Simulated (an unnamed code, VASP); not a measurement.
Two plane-wave programs on BN

POSCAR

```
BN
1.0
    0.0000000000      1.7060992614      2.0473191137
    1.7060992614      0.0000000000      2.0473191137
    1.7060992614      1.7060992614      0.0000000000
B N
1 1
Direct
    0.0000000000      0.0000000000      0.0000000000
    0.7500000000      0.7500000000      0.7500000000
```

Contents of INCAR.step1:

```
ALGO = Normal
EDIFF = 1E-5
ENCUT = 1460
GGA = PE
GGA_COMPAT = F
ISMEAR = 0
LASPH = T
LCHARG = F
LREAL = F
LWAVE = T
NBANDS = 11
NELM = 120
PREC = Accurate
SIGMA = 0.05
```

The input INCAR.step2:

```
ALGO = Normal
EDIFF = 1E-6
ENCUT = 1460
GGA_COMPAT = F
ISIF = 2
ISMEAR = 0
ISTART = 1
LASPH = T
LCHARG = F
LMIXTAU = T
LREAL = F
LWAVE = F
METAGGA = R2SCAN
NBANDS = 11
NELM = 120
PREC = Accurate
SIGMA = 0.05
```

KPOINTS

```
k-points
0
Gamma
  12 12 12
```

Input for the unnamed code:

```yaml
crystal:
  lattice:
    - [0.0, 1.7060992614, 2.0473191137]
    - [1.7060992614, 0.0, 2.0473191137]
    - [1.7060992614, 1.7060992614, 0.0]
  atoms:
    - { symbol: B, position: [0.0, 0.0, 0.0] }
    - { symbol: "N", position: [0.75, 0.75, 0.75] }
basis:
  ecutwfc: 500
kpoints:
  mp_grid: { grid: [12, 12, 12] }
hamiltonian:
  xc: r2scan
scf:
  occupations: { method: gaussian, width: 0.05 }
output:
  forces: true
  stress: true
  eigenvalues: true
```

Alike in both runs: task single point; functional r2SCAN; k mesh 12 × 12 × 12; occupations gaussian, width 0.05 eV; no spin polarisation.

```csv
,VASP,unnamed code
version,VASP 6.6.1,unnamed code
potentials or method,"VASP PAW PBE potentials, release 64 (B_h, N_h)","scalar-relativistic, plane waves, PAW"
plane-wave cutoff (eV),1460,500
valence electrons in the cell,8,8
```

VASP gave:

```
gap on the k mesh at the Fermi level (eV)                     : 3.28
least direct gap on the mesh (eV)                             : 7.51
pressure (GPa)                                                : -4.8
traceless stress, the component that is largest in VASP (GPa) : -97.69
```

What did the unnamed code give for the same quantities?

gap on the k mesh at the Fermi level (eV): 3.29; least direct gap on the mesh (eV): 7.52; pressure (GPa): -4.5; traceless stress, the component that is largest in VASP (GPa): -97.54.

VASP's potentials were made for PBE, not for r2SCAN.

Cost of the runs:

- unnamed code: 8.1 s of wall time on 1 thread of an Intel Xeon at 2.5 GHz (Skylake/Cascade Lake), started by `dft run input.yaml --threads 1 --pin off --max-ram 2560MiB --backend cpu --events-out ev --progress --plain --runs-dir out`.

Each time is that of a single run on a host shared with other jobs, which can slow it. A time includes anything else that the run computed. The unnamed code was a development build. These times show the scale of the cost.
